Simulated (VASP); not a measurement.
# FeSi (Pm-3m) in VASP: further runs

FeSi is run at these levels: r2SCAN; tasks: single point, relaxation of cell and atoms.

Program: VASP 6.6.1. These are calculated values, not measurements. Logs are shortened: lines on timing, memory, paths and dates and some standing lists are left out, and cuts for length are marked.

**1. The cell of the first run**

It takes space group Pm-3m (No. 221, cubic). The conventional cell has a = 2.727 Å, b = 2.727 Å, c = 2.727 Å, α = 90.00°, β = 90.00°, γ = 90.00°. Si (site symmetry m-3m) has 8 Fe at 2.36 Å and 6 Si at 2.73 Å within 3.1 Å. Fe (site symmetry m-3m) has 8 Si at 2.36 Å and 6 Fe at 2.73 Å within 3.1 Å.

**2. Single point, r2SCAN, collinear spin**

The input, POSCAR:

```
FeSi
1.0
    2.7270079604      0.0000000000      0.0000000000
    0.0000000000      2.7270079604      0.0000000000
    0.0000000000      0.0000000000      2.7270079604
Si Fe
1 1
Direct
    0.5000000000      0.5000000000      0.5000000000
    0.0000000000      0.0000000000      0.0000000000
```

The input, INCAR.step1:

```
SYSTEM = FeSi
ALGO = Normal
EDIFF = 1E-4
ENCUT = 520
GGA = PE
ISMEAR = 0
ISPIN = 2
LASPH = .TRUE.
LCHARG = .FALSE.
LMAXMIX = 4
LREAL = .FALSE.
LWAVE = .TRUE.
MAGMOM = -0.01 0.08
NBANDS = 17
NELM = 150
PREC = Accurate
SIGMA = 0.1
```

The input, INCAR.step2:

```
SYSTEM = FeSi
ALGO = Normal
EDIFF = 1E-7
ENCUT = 520
ISIF = 2
ISMEAR = 0
ISPIN = 2
ISTART = 1
LASPH = .TRUE.
LCHARG = .FALSE.
LMAXMIX = 4
LMIXTAU = .TRUE.
LORBIT = 11
LREAL = .FALSE.
LWAVE = .FALSE.
MAGMOM = -0.01 0.08
METAGGA = R2SCAN
NBANDS = 17
NELM = 150
PREC = Accurate
SIGMA = 0.1
```

The input, KPOINTS:

```
k-points
0
G
  16 16 16
  0 0 0
```

Potentials or basis: VASP PAW PBE potentials, release 64 (Si, Fe).

The run is started by

```
$ cat potpaw_PBE.64/Si/POTCAR potpaw_PBE.64/Fe/POTCAR > POTCAR
$ cp INCAR.step1 INCAR
$ mpirun -np 1 vasp_std > vasp.out
$ cp INCAR.step2 INCAR
$ mpirun -np 1 vasp_std > vasp.out
```

OUTCAR:

```text
SYSTEM = FeSi
   EDIFF = 1E-7
   ENCUT = 520
   ISIF = 2
   ISMEAR = 0
   ISPIN = 2
   ISTART = 1
   LASPH = .TRUE.
   LORBIT = 11
   LREAL = .FALSE.
   METAGGA = R2SCAN
   NELM = 150
   PREC = Accurate

 ion  position               nearest neighbor table
   1  0.500  0.500  0.500-   2 2.36   2 2.36   2 2.36   2 2.36   2 2.36   2 2.36   2 2.36   2 2.36

   2  0.000  0.000  0.000-   1 2.36   1 2.36   1 2.36   1 2.36   1 2.36   1 2.36   1 2.36   1 2.36

  LATTYP: Found a simple cubic cell.
 ALAT       =     2.7270079604

  Lattice vectors:

 A1 = (   2.7270079604,   0.0000000000,   0.0000000000)
 A2 = (   0.0000000000,   2.7270079604,   0.0000000000)
 A3 = (   0.0000000000,   0.0000000000,   2.7270079604)

Analysis of symmetry for initial positions (statically):
=====================================================================
 Subroutine PRICEL returns:
 Original cell was already a primitive cell.

 Routine SETGRP: Setting up the symmetry group for a
 simple cubic supercell.

 Subroutine GETGRP returns: Found 48 space group operations
 (whereof 48 operations were pure point group operations)
 out of a pool of 48 trial point group operations.

The static configuration has the point symmetry O_h .

Analysis of symmetry for dynamics (positions and initial velocities):
=====================================================================
 Subroutine PRICEL returns:
 Original cell was already a primitive cell.

 Routine SETGRP: Setting up the symmetry group for a
 simple cubic supercell.

 Subroutine GETGRP returns: Found 48 space group operations
 (whereof 48 operations were pure point group operations)
 out of a pool of 48 trial point group operations.

The dynamic configuration has the point symmetry O_h .

Analysis of structural, dynamic, and magnetic symmetry:
=====================================================================
 Subroutine PRICEL returns:
 Original cell was already a primitive cell.

 Routine SETGRP: Setting up the symmetry group for a
 simple cubic supercell.

 Subroutine GETGRP returns: Found 48 space group operations
 (whereof 48 operations were pure point group operations)
 out of a pool of 48 trial point group operations.

The overall configuration has the point symmetry O_h .

 Subroutine INISYM returns: Found 48 space group operations
 (whereof 48 operations are pure point group operations),
 and found     1 'primitive' translations

----------------------------------------------------------------------------------------

                                     Primitive cell

  volume of cell :      20.2796

[... 110 lines left out ...]
  Fermi-wavevector in a.u.,A,eV,Ry     =   1.374407  2.597254 25.701349  1.888996
  Thomas-Fermi vector in A             =   2.499837
   LORBIT       =     11    0 simple, 1 ext, 2 COOP (PROOUT), +10 PAW based schemes
   METAGGA = R2SCAN    functional components
   LHFCALC =     F    Hartree Fock is set to
   AEXX    =    0.0000 exact exchange contribution
   IVDW    =     0    specifies the selected vdW correction
   LEPSILON=     F    determine dielectric tensor
   LRPA    =     F    only Hartree local field effects (RPA)
 spin polarized calculation
 Gauss-broadening in eV      SIGMA  =   0.10
  energy-cutoff  :      520.00
  volume of cell :       20.28
 maximum number of plane-waves:       560
   NGX = 11   NGY = 11   NGZ = 11

 number of electron      11.9999991 magnetization      -0.0000002

 number of electron      11.9999991 magnetization       0.0000001

 Free energy of the ion-electron system (eV)
  ---------------------------------------------------
  ext. energy  EPLUGINS =         0.00000000
  ---------------------------------------------------
  free energy    TOTEN  =       -23.68630300 eV

  energy without entropy =      -23.68473050  energy(sigma->0) =      -23.68551675

 E-fermi :  11.6687     XC(G=0): -14.3134

 val. band max:       11.6202308039   @ k =   0.5000   0.4375   0.3750
 cond. band min:      11.7235023337   @ k =   0.5000   0.5000   0.0000
 fundamental gap:      0.1032715298
 Fermi energy:        11.6686998490

 spin component 1

 k-point     1 :       0.0000    0.0000    0.0000
  band No.  band energies     occupation
      1      -3.8867      1.00000
      2       7.4096      1.00000
      3       7.4096      1.00000
      4      10.4466      1.00000
      5      10.4466      1.00000
      6      10.4466      1.00000
[... 459 lines left out ...]
      6      10.4308      1.00000
[... 9 lines left out ...]
     16      31.9580      0.00000
     17      36.8684      0.00000

 [... further k-points ...]

 spin component 2

 k-point     1 :       0.0000    0.0000    0.0000
  band No.  band energies     occupation
      1      -3.8867      1.00000
      2       7.4096      1.00000
      3       7.4096      1.00000
      4      10.4466      1.00000
      5      10.4466      1.00000
      6      10.4466      1.00000
[... 459 lines left out ...]
      6      10.4308      1.00000
[... 9 lines left out ...]
     16      31.9580      0.00000
     17      36.8684      0.00000

 [... further k-points ...]
[... 5 lines left out ...]
  --------------------------------------------------------------------------------------
  -------------------------------------------------------------------------------------
  Total        0.0620865      0.0620865      0.0620865      0.0000000      0.0000000      0.0000000
  in kB        4.9051093      4.9051093      4.9051093      0.0000000      0.0000000      0.0000000
  external PRESSURE =       4.9051093 kB  Pullay stress =       0.0000000 kB

 VOLUME and BASIS-vectors are now :
 -----------------------------------------------------------------------------
  energy-cutoff  :      520.00
  volume of cell :       20.28
      direct lattice vectors                 reciprocal lattice vectors
     2.727007960  0.000000000  0.000000000     0.366702267  0.000000000  0.000000000
     0.000000000  2.727007960  0.000000000     0.000000000  0.366702267  0.000000000
     0.000000000  0.000000000  2.727007960     0.000000000  0.000000000  0.366702267

 POSITION                                       TOTAL-FORCE (eV/Angst)
 -----------------------------------------------------------------------------------
      1.36350      1.36350      1.36350         0.000000      0.000000      0.000000
      0.00000      0.00000      0.00000         0.000000      0.000000      0.000000
 -----------------------------------------------------------------------------------
    total drift:                                0.000000      0.000000      0.000000

  FREE ENERGIE OF THE ION-ELECTRON SYSTEM (eV)
  ---------------------------------------------------
  free  energy   TOTEN  =       -23.6863030016 eV

  energy  without entropy=      -23.6847305008  energy(sigma->0) =      -23.68551675

 total charge

# of ion       s       p       d       tot
------------------------------------------
    1        0.686   0.914   0.000   1.601
    2        0.469   0.717   6.679   7.865
--------------------------------------------------
tot          1.156   1.631   6.679   9.466

 magnetization (x)

# of ion       s       p       d       tot
------------------------------------------
    1        0.000   0.000   0.000   0.000
    2       -0.000  -0.000  -0.000  -0.000
--------------------------------------------------
tot          0.000   0.000  -0.000  -0.000
```

OUTCAR.step1:

```text
SYSTEM = FeSi
   EDIFF = 1E-4
   ENCUT = 520
   GGA = PE
   ISMEAR = 0
   ISPIN = 2
[... 1205 lines left out ...]
      1.36350      1.36350      1.36350         0.000000      0.000000      0.000000
      0.00000      0.00000      0.00000         0.000000      0.000000      0.000000
 -----------------------------------------------------------------------------------
    total drift:                                0.000000      0.000000      0.000000

  FREE ENERGIE OF THE ION-ELECTRON SYSTEM (eV)
  ---------------------------------------------------
  free  energy   TOTEN  =       -14.6316615300 eV

  energy  without entropy=      -14.6293001112  energy(sigma->0) =      -14.63048082
```

OSZICAR.step1:

```text
N       E                     dE             d eps       ncg     rms          rms(c)
DAV:   1     0.373527631728E+02    0.37353E+02   -0.53101E+03 12068   0.756E+02
DAV:   2    -0.145353513914E+02   -0.51888E+02   -0.45371E+02 12432   0.157E+02
DAV:   3    -0.165149762709E+02   -0.19796E+01   -0.19448E+01 13571   0.327E+01
DAV:   4    -0.165319218931E+02   -0.16946E-01   -0.16928E-01 13482   0.273E+00
DAV:   5    -0.165320821284E+02   -0.16024E-03   -0.16023E-03 13526   0.293E-01    0.175E+01
DAV:   6    -0.181644219811E+02   -0.16323E+01   -0.36277E+01 11960   0.743E+01    0.155E+01
DAV:   7    -0.146894994063E+02    0.34749E+01   -0.19912E+01 12892   0.487E+01    0.331E+00
DAV:   8    -0.146430380002E+02    0.46461E-01   -0.12732E-01 13875   0.280E+00    0.122E+00
DAV:   9    -0.146319562120E+02    0.11082E-01   -0.11294E-02 14556   0.121E+00    0.331E-01
DAV:  10    -0.146317055054E+02    0.25071E-03   -0.66099E-04 14019   0.254E-01    0.131E-01
DAV:  11    -0.146316615300E+02    0.43975E-04   -0.10279E-04  6657   0.102E-01
   1 F= -.14631662E+02 E0= -.14630481E+02  d E =-.236142E-02  mag=     0.0002
```

It took 2.6 min on 1 thread of Intel Xeon 6975P-C (Granite Rapids), shared host; peak memory 0.2 GiB.

What came out:

```yaml
Free_energy: -23.6863 eV
Pressure: 0.5 GPa
Band_gap_on_the_k_mesh: zero (filled and empty bands overlap)
Net_moment: 0.00 μB per cell
Valence_electrons_inside_the_program's_atomic_spheres: Si 1.60; Fe 7.87
```

Caveat: the PAW data sets were made with another functional, which shifts forces and pressure a little.

**3. Relaxation of cell and atoms, r2SCAN, collinear spin**

The input, POSCAR:

```
FeSi
1.0
    2.7285266964      0.0000000000      0.0000000000
    0.0000000000      2.7285266964      0.0000000000
    0.0000000000      0.0000000000      2.7285266964
Si Fe
1 1
Direct
    0.5000000000      0.5000000000      0.5000000000
    0.0000000000      0.0000000000      0.0000000000
```

The input, INCAR.step1:

```
PREC     = Accurate       # precision mode
ENCUT    = 660            # plane-wave cutoff, eV
ISMEAR   = 0              # smearing method
SIGMA    = 0.1            # smearing width, eV
LREAL    = False          # projectors in reciprocal space
LASPH    = True           # aspherical terms in the spheres
NELM     = 200            # most SCF steps
ISPIN    = 2              # spin polarisation
MAGMOM   = -0.01 0.08     # initial moments
LMAXMIX  = 4              # l up to which the mixer works
GGA      = PE             # functional
ALGO     = Normal         # electronic algorithm
EDIFF    = 1E-5           # SCF threshold, eV
LWAVE    = True           # write WAVECAR
LCHARG   = False          # write CHGCAR
GGA_COMPAT= False        
IBRION   = 2              # ionic algorithm
ISIF     = 3              # what is computed and relaxed
EDIFFG   = -0.005         # ionic threshold
NELMIN   = 4            
NSW      = 100            # ionic steps
```

The input, INCAR.step2:

```
PREC     = Accurate       # precision mode
ENCUT    = 660            # plane-wave cutoff, eV
EDIFF    = 1E-7           # SCF threshold, eV
ISMEAR   = 0              # smearing method
SIGMA    = 0.1            # smearing width, eV
LREAL    = False          # projectors in reciprocal space
LASPH    = True           # aspherical terms in the spheres
NELM     = 200            # most SCF steps
ALGO     = Normal         # electronic algorithm
ISIF     = 3              # what is computed and relaxed
LWAVE    = False          # write WAVECAR
LCHARG   = False          # write CHGCAR
ISPIN    = 2              # spin polarisation
MAGMOM   = -0.01 0.08     # initial moments
LORBIT   = 11             # projections on sites
LMAXMIX  = 4              # l up to which the mixer works
METAGGA  = R2SCAN         # meta-GGA
LMIXTAU  = True         
IBRION   = 2              # ionic algorithm
NSW      = 80             # ionic steps
EDIFFG   = -0.01          # ionic threshold
ISTART   = 1            
GGA_COMPAT= False        
NELMIN   = 4
```

The input, KPOINTS:

```
regular mesh
0
Gamma
  16 16 16
```

Potentials or basis: VASP PAW PBE potentials, release 64 (Si, Fe).

The run is started by

```
$ cat potpaw_PBE.64/Si/POTCAR potpaw_PBE.64/Fe/POTCAR > POTCAR
$ cp INCAR.step1 INCAR
$ mpirun -np 1 vasp_std > vasp.out
$ cp INCAR.step2 INCAR
$ mpirun -np 1 vasp_std > vasp.out
```

Wall time 3.1 min (1 thread of AMD EPYC 9R45 (Zen 5), shared host); peak memory 0.2 GiB.

Results (log left out):

```yaml
Free_energy: -23.6876 eV
Pressure_after_relaxing: 0.0 GPa
Band_gap_on_the_k_mesh: zero (filled and empty bands overlap)
Net_moment: 0.00 μB per cell
Valence_electrons_inside_the_program's_atomic_spheres: Si 1.60; Fe 7.86
```

Final structure:
```yaml
crystal:
  lattice:
    - [2.72853, 0.00000, 0.00000]
    - [0.00000, 2.72853, 0.00000]
    - [0.00000, 0.00000, 2.72853]
  atoms:
    - { symbol: Si, position: [0.50000, 0.50000, 0.50000] }
    - { symbol: Fe, position: [0.00000, 0.00000, 0.00000] }
```

Levels at points of the mesh, in eV from the Fermi level:
Spin up:
```csv
k point,band 2,band 3,band 4,band 5,band 6,band 7,band 8,band 9,band 10
"(0.00, 0.00, 0.00)",-4.25,-4.25,-1.22,-1.22,-1.22,3.46,3.46,3.46,8.33
"(0.50, 0.00, 0.00)",-9.72,-3.17,-2.87,-2.87,-1.02,0.40,6.69,9.41,9.41
"(0.50, 0.50, 0.00)",-5.85,-5.85,-4.28,-2.30,-2.30,0.06,2.49,2.94,9.16
"(0.50, 0.50, 0.50)",-6.83,-6.83,-1.08,0.11,0.11,1.43,1.43,1.43,4.48
```
Spin down:
| k point | band 2 | band 3 | band 4 | band 5 | band 6 | band 7 | band 8 | band 9 | band 10 |
| --- | --- | --- | --- | --- | --- | --- | --- | --- | --- |
| (0.00, 0.00, 0.00) | -4.25 | -4.25 | -1.22 | -1.22 | -1.22 | 3.46 | 3.46 | 3.46 | 8.33 |
| (0.50, 0.00, 0.00) | -9.72 | -3.17 | -2.87 | -2.87 | -1.02 | 0.40 | 6.69 | 9.41 | 9.41 |
| (0.50, 0.50, 0.00) | -5.85 | -5.85 | -4.28 | -2.30 | -2.30 | 0.06 | 2.49 | 2.94 | 9.16 |
| (0.50, 0.50, 0.50) | -6.83 | -6.83 | -1.08 | 0.11 | 0.11 | 1.43 | 1.43 | 1.43 | 4.48 |

Caveat: the relaxation stopped at its first step, so nothing moved; the PAW data sets were made with another functional, which shifts forces and pressure a little.

The gap in the log of VASP goes by the Fermi energy; the results here count the filled bands.